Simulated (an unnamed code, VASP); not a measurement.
# Au: VASP beside the unnamed code

```
Au
1.0
     0.00000    2.36136    1.53488
     2.36136    0.00000    1.53488
     2.36136    2.36136    0.00000
Au
1
Direct
  0.00000 0.00000 0.00000
```

Alike in both runs: task single point; functional PBE; k mesh 22 × 22 × 22; occupations gaussian, width 0.15 eV; no spin polarisation.

|  | VASP | unnamed code |
| --- | --- | --- |
| version | VASP 6.6.1 | unnamed code |
| potentials or method | VASP PAW PBE potentials, release 64 (Au) | scalar-relativistic, plane waves, PAW |
| plane-wave cutoff (eV) | 520 | 420 |
| valence electrons in the cell | 11 | 19 |

The unnamed code gave:

```
gap on the k mesh at the Fermi level (eV)                     : none
pressure (GPa)                                                : 8.3
traceless stress, the component that is largest in VASP (GPa) : -0.28
```

Question: Estimate VASP's values.

Answer: gap on the k mesh at the Fermi level (eV): none; pressure (GPa): 8.1; traceless stress, the component that is largest in VASP (GPa): -0.28.

A gap of «none» marks a metal or a gap that the smearing closes. The functional is the same, so the differences come from potentials, cutoffs and numerics. VASP's potentials hold 11 valence electrons a cell and the unnamed code's 19, so a difference there can come from the potentials and not from the codes.

Spin-orbit coupling is off throughout.

Cost of the runs:

- unnamed code: 11 s of wall time on 1 thread of an Arm Neoverse V1, started by `dft run input.yaml --threads 1 --pin off --max-ram 2560MiB --backend cpu --events-out ev --progress --plain --runs-dir out`.

Each time is that of a single run on a host shared with other jobs, which can slow it. A time includes anything else that the run computed. The unnamed code was a development build.
